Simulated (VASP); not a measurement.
# Mo (Im-3m) in VASP: notebook

The runs below take Mo through single point, relaxation of cell and atoms, with PBE.

All numbers are computed with VASP 6.6.1; they aren't measurements. Logs are shortened: lines on timing, memory, paths and dates and some standing lists are left out, and cuts for length are marked.

### Step 1. The cell of the first run

The structure is cubic, space group Im-3m (No. 229). Conventional cell: a = 3.161 Å, b = 3.161 Å, c = 3.161 Å, α = 90.00°, β = 90.00°, γ = 90.00°. Mo (site symmetry m-3m) has 14 Mo at 2.74 to 3.16 Å within 3.6 Å.

### Step 2. Single point, PBE

Input file INCAR:

```
SYSTEM = Mo
PREC = Accurate ; ENCUT = 520
EDIFF = 1E-6 ; ISMEAR = 0
SIGMA = 0.1 ; LREAL = .FALSE.
LASPH = .TRUE. ; NELM = 100
ALGO = Fast ; ISIF = 2
LWAVE = .FALSE. ; LCHARG = .FALSE.
GGA = PE ; NBANDS = 13
```

Input file KPOINTS:

```
Automatic mesh
0
G
  24 24 24
  0 0 0
```

Input file POSCAR:

```
Mo
1.0
   -1.5804190277      1.5804190277      1.5804190277
    1.5804190277     -1.5804190277      1.5804190277
    1.5804190277      1.5804190277     -1.5804190277
Mo
1
Direct
    0.0000000000      0.0000000000      0.0000000000
```

Potentials or basis: VASP PAW PBE potentials, release 64 (Mo_sv).

Launch:

```
cat potpaw_PBE.64/Mo_sv/POTCAR > POTCAR
mpirun -np 1 vasp_std > vasp.out
```

OUTCAR:

```text
SYSTEM = Mo
   PREC = Accurate
   ENCUT = 520
   EDIFF = 1E-6
   ISMEAR = 0
   LREAL = .FALSE.
   LASPH = .TRUE.
   NELM = 100
   ISIF = 2
   GGA = PE

 ion  position               nearest neighbor table
   1  0.000  0.000  0.000-

  LATTYP: Found a body centered cubic cell.
 ALAT       =     3.1608380554

  Lattice vectors:

 A1 = (  -1.5804190277,   1.5804190277,   1.5804190277)
 A2 = (   1.5804190277,  -1.5804190277,   1.5804190277)
 A3 = (   1.5804190277,   1.5804190277,  -1.5804190277)

Analysis of symmetry for initial positions (statically):
=====================================================================
 Subroutine PRICEL returns:
 Original cell was already a primitive cell.

 Routine SETGRP: Setting up the symmetry group for a
 body centered cubic supercell.

 Subroutine GETGRP returns: Found 48 space group operations
 (whereof 48 operations were pure point group operations)
 out of a pool of 48 trial point group operations.

The static configuration has the point symmetry O_h .

Analysis of symmetry for dynamics (positions and initial velocities):
=====================================================================
 Subroutine PRICEL returns:
 Original cell was already a primitive cell.

 Routine SETGRP: Setting up the symmetry group for a
 body centered cubic supercell.

 Subroutine GETGRP returns: Found 48 space group operations
 (whereof 48 operations were pure point group operations)
 out of a pool of 48 trial point group operations.

The dynamic configuration has the point symmetry O_h .

 Subroutine INISYM returns: Found 48 space group operations
 (whereof 48 operations are pure point group operations),
 and found     1 'primitive' translations

----------------------------------------------------------------------------------------

                                     Primitive cell

  volume of cell :      15.7898

  direct lattice vectors                    reciprocal lattice vectors
    -1.580419028  1.580419028  1.580419028     0.000000000  0.316371792  0.316371792
     1.580419028 -1.580419028  1.580419028     0.316371792  0.000000000  0.316371792
     1.580419028  1.580419028 -1.580419028     0.316371792  0.316371792  0.000000000

  length of vectors
     2.737366053  2.737366053  2.737366053     0.447417279  0.447417279  0.447417279

  position of ions in fractional coordinates (direct lattice)
     0.000000000  0.000000000  0.000000000

  ion indices of the primitive-cell ions
   primitive index   ion index
                 1           1
[... 75 lines left out ...]
   NSW    =      0    number of steps for IOM
   IBRION =     -1    ionic relax: 0-MD 1-quasi-New 2-CG
   NFREE  =      0    steps in history (QN), initial steepest desc. (CG)
   ISIF   =      2    stress and relaxation
   ISYM   =      2    0-nonsym 1-usesym 2-fastsym
   POTIM  = 0.5000    time-step for ionic-motion
   TEBEG  =    0.0;   TEEND  =   0.0 temperature during run
   PSTRESS=    0.0 pullay stress
   NELECT =      14.0000    total number of electrons
   NUPDOWN=      -1.0000    fix difference up-down
   EMIN   =  10.00;   EMAX   =-10.00  energy-range for DOS
   EFERMI =   0.00;   METHOD = LEGACY
   ISMEAR =     0;   SIGMA  =   0.10  broadening in eV -4-tet -1-fermi 0-gaus
   EFERMI_NEDOS =   21; number of points for ismear=-14 and -15
   IALGO  =     68    algorithm
   IMIX   =      4    mixing-type and parameters
     AMIX     =   0.40;   BMIX     =  1.00
     AMIX_MAG =   1.60;   BMIX_MAG =  1.00
  volume/ion in A,a.u.               =      15.79       106.55
  Fermi-wavevector in a.u.,A,eV,Ry     =   1.572746  2.972059 33.654420  2.473530
  Thomas-Fermi vector in A             =   2.674134
   LORBIT       =      0    0 simple, 1 ext, 2 COOP (PROOUT), +10 PAW based schemes
   GGA     = PE    functional components
   LHFCALC =     F    Hartree Fock is set to
   AEXX    =    0.0000 exact exchange contribution
   IVDW    =     0    specifies the selected vdW correction
   LEPSILON=     F    determine dielectric tensor
   LRPA    =     F    only Hartree local field effects (RPA)
 non-spin polarized calculation
 RMM-DIIS sequential band-by-band and
 Gauss-broadening in eV      SIGMA  =   0.10
  energy-cutoff  :      520.00
  volume of cell :       15.79
 maximum number of plane-waves:       438
   NGX = 11   NGY = 11   NGZ = 11

 number of electron      14.0000004 magnetization

 Free energy of the ion-electron system (eV)
  ---------------------------------------------------
  ext. energy  EPLUGINS =         0.00000000
  ---------------------------------------------------
  free energy    TOTEN  =       -10.93657590 eV

  energy without entropy =      -10.93291367  energy(sigma->0) =      -10.93474478

 E-fermi :  12.4783     XC(G=0): -13.3341

 val. band max:       12.4775494352   @ k =   0.4167   0.1250   0.0417
 cond. band min:      12.4831743785   @ k =   0.3750   0.0833  -0.0000
 fundamental gap:      0.0056249432
 Fermi energy:        12.4783493176

 k-point     1 :       0.0000    0.0000    0.0000
  band No.  band energies     occupation
      1     -48.8500      2.00000
      2     -22.1390      2.00000
      3     -22.1390      2.00000
      4     -22.1390      2.00000
      5       5.2296      2.00000
      6      11.0858      2.00000
      7      11.0858      2.00000
      8      11.0858      2.00000
      9      14.0746      0.00000
     10      14.0746      0.00000
     11      27.2490      0.00000
     12      27.2490      0.00000
     13      27.2490      0.00000
[... 354 lines left out ...]
  band No.  band energies     occupation
      1     -48.5958      2.00000
      2     -23.4826      2.00000
      3     -22.5768      2.00000
      4     -22.1597      2.00000
      5       7.2276      2.00000
      6       9.1002      2.00000
      7      13.6091      0.00000
      8      14.0925      0.00000
      9      14.9265      0.00000
     10      17.2030      0.00000
     11      23.9278      0.00000
     12      24.5018      0.00000
     13      29.6104      0.00000

 [... further k-points ...]
[... 5 lines left out ...]
  --------------------------------------------------------------------------------------
  -------------------------------------------------------------------------------------
  Total        0.0556084      0.0556084      0.0556084      0.0000000      0.0000000     -0.0000000
  in kB        5.6425363      5.6425363      5.6425363      0.0000000      0.0000000     -0.0000000
  external PRESSURE =       5.6425363 kB  Pullay stress =       0.0000000 kB

 VOLUME and BASIS-vectors are now :
 -----------------------------------------------------------------------------
  energy-cutoff  :      520.00
  volume of cell :       15.79
      direct lattice vectors                 reciprocal lattice vectors
    -1.580419028  1.580419028  1.580419028     0.000000000  0.316371792  0.316371792
     1.580419028 -1.580419028  1.580419028     0.316371792  0.000000000  0.316371792
     1.580419028  1.580419028 -1.580419028     0.316371792  0.316371792  0.000000000

 POSITION                                       TOTAL-FORCE (eV/Angst)
 -----------------------------------------------------------------------------------
      0.00000      0.00000      0.00000        -0.000000      0.000000      0.000000
 -----------------------------------------------------------------------------------
    total drift:                                0.000000     -0.000000     -0.000000

  FREE ENERGIE OF THE ION-ELECTRON SYSTEM (eV)
  ---------------------------------------------------
  free  energy   TOTEN  =       -10.9365758986 eV

  energy  without entropy=      -10.9329136679  energy(sigma->0) =      -10.93474478
```

OSZICAR:

```text
N       E                     dE             d eps       ncg     rms          rms(c)
DAV:   1     0.920318977236E+02    0.92032E+02   -0.80450E+03 10886   0.110E+03
DAV:   2    -0.104443495871E+02   -0.10248E+03   -0.98571E+02 12233   0.311E+02
DAV:   3    -0.116039499089E+02   -0.11596E+01   -0.11569E+01 12148   0.330E+01
DAV:   4    -0.116066259938E+02   -0.26761E-02   -0.26760E-02 11878   0.192E+00
DAV:   5    -0.116066437715E+02   -0.17778E-04   -0.17777E-04 12243   0.139E-01    0.144E+01
RMM:   6    -0.110184689962E+02    0.58817E+00   -0.70127E-01 10779   0.783E+00    0.414E+00
RMM:   7    -0.109394060120E+02    0.79063E-01   -0.20622E-01 11014   0.417E+00    0.112E+00
RMM:   8    -0.109368793082E+02    0.25267E-02   -0.11135E-02 11768   0.115E+00    0.172E-01
RMM:   9    -0.109365883798E+02    0.29093E-03   -0.12005E-03 11938   0.361E-01    0.397E-02
RMM:  10    -0.109365777947E+02    0.10585E-04   -0.21936E-04 12264   0.158E-01    0.313E-02
RMM:  11    -0.109365763634E+02    0.14313E-05   -0.18344E-05 12065   0.539E-02    0.217E-03
RMM:  12    -0.109365758986E+02    0.46477E-06   -0.31714E-06  9849   0.219E-02
   1 F= -.10936576E+02 E0= -.10934745E+02  d E =-.366223E-02
```

It took 39 s on 1 thread of Intel Xeon Platinum 8488C (Sapphire Rapids), shared host; peak memory 0.19 GiB.

What came out:

```
Free energy            : -10.9366 eV
Pressure               : 0.6 GPa
Band gap on the k mesh : zero (bands 7 and 8 overlap by 5.27 eV)
```

### Step 3. Relaxation of cell and atoms, PBE

Input file INCAR:

```
PREC     = Accurate       # precision mode
ENCUT    = 600            # plane-wave cutoff, eV
EDIFF    = 1E-6           # SCF threshold, eV
ISMEAR   = 0              # smearing method
SIGMA    = 0.1            # smearing width, eV
LREAL    = False          # projectors in reciprocal space
LASPH    = True           # aspherical terms in the spheres
NELM     = 80             # most SCF steps
ALGO     = Normal         # electronic algorithm
ISIF     = 3              # what is computed and relaxed
LWAVE    = False          # write WAVECAR
LCHARG   = False          # write CHGCAR
GGA      = PE             # functional
IBRION   = 2              # ionic algorithm
NSW      = 100            # ionic steps
EDIFFG   = -0.01          # ionic threshold
```

Input file KPOINTS:

```
regular mesh
0
Gamma
  24 24 24
```

Input file POSCAR:

```
Mo
1.0
   -1.5795995360      1.5795995360      1.5795995360
    1.5795995360     -1.5795995360      1.5795995360
    1.5795995360      1.5795995360     -1.5795995360
Mo
1
Direct
    0.0000000000      0.0000000000      0.0000000000
```

Potentials or basis: VASP PAW PBE potentials, release 64 (Mo_sv).

Launch:

```
cat potpaw_PBE.64/Mo_sv/POTCAR > POTCAR
mpirun -np 1 vasp_std > vasp.out
```

Wall time 90 s (1 thread of Intel Xeon Platinum 8488C (Sapphire Rapids), shared host); peak memory 0.21 GiB.

It converged, with:

```yaml
Free_energy: -10.9367 eV
Relaxed_volume: 15.81 Å³/atom
Relaxed_cell: a = 2.739 Å, b = 2.739 Å, c = 2.739 Å, α = 109.47°, β = 109.47°, γ = 109.47°
Space_group_after_relaxing_to_0.1_Å: Im-3m (No. 229)
Energy_gained_by_relaxing: 0.1 meV/atom
Ionic_steps: 3
Pressure_after_relaxing: 0.0 GPa
Band_gap_on_the_k_mesh: zero (bands 7 and 8 overlap by 5.26 eV)
```

The path:
| step | energy change (eV) | largest force (eV/Å) | pressure (GPa) | volume (Å³) |
| --- | --- | --- | --- | --- |
| 1 | 0.0000 | 0.0000 | 0.81 | 15.77 |
| 2 | 0.0008 | 0.0000 | -2.15 | 15.95 |
| 3 | -0.0001 | 0.0000 | -0.01 | 15.81 |

Final structure:
```
Mo
1.0
    -1.58121    1.58121    1.58121
     1.58121   -1.58121    1.58121
     1.58121    1.58121   -1.58121
Mo
1
Cartesian
  0.0000 0.0000 0.0000
```

Levels at points of the mesh, in eV from the Fermi level:
```
           k point  band 5  band 6  band 7  band 8  band 9  band 10
(0.00, 0.00, 0.00)   -7.24   -1.39   -1.39   -1.39    1.59     1.59
(0.50, 0.00, 0.00)   -5.30   -3.39    1.54    1.62    2.24     4.61
(0.50, 0.50, 0.50)   -5.40   -5.40    3.87    3.87    3.87     8.93
```
